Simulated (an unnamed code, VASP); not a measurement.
One calculation of Sn3H, two programs

```
Sn H
1.0
     3.34468    0.00000    0.00000
    -1.67234    2.89658    0.00000
     0.00000    0.00000    9.05803
Sn H
3 1
Direct
  0.00000 0.00000 0.00000
  0.66667 0.33333 0.67960
  0.66667 0.33333 0.32040
  0.00000 0.00000 0.50000
```

Change from the starting cell: species swapped into the Mg3Zn type (P-6m2, No. 187).

Alike in both runs: functional PBE; k mesh 18 × 18 × 6; occupations gaussian, width 0.1 eV; no spin polarisation.

The unnamed code relaxed the structure, and its values are those at the end. VASP's run is a single point on that final structure, the one shown.

|  | VASP | unnamed code |
| --- | --- | --- |
| version | VASP 6.6.1 | unnamed code |
| potentials or method | VASP PAW PBE potentials, release 64 (Sn_d, H) | scalar-relativistic, plane waves, PAW |
| plane-wave cutoff (eV) | 520 | 420 |
| valence electrons in the cell | 43 | 43 |

```csv
,VASP,unnamed code,unnamed code less VASP
gap on the k mesh at the Fermi level (eV),none,none,-
pressure (GPa),-0.1,0.0,+0.06
```

A gap of «none» marks a metal or a gap that the smearing closes.

Run times:

- unnamed code: 142 s of wall time on 1 thread of an Arm Neoverse V2, started by `dft run input.yaml --threads 1 --pin off --max-ram 2560MiB --backend cpu --events-out ev --progress --plain --runs-dir out`.

Each run was timed once on a shared host, so it is rough. The unnamed code's time covers its whole relaxation, of 5 steps. The unnamed code was a development build. These times show the scale of the cost.
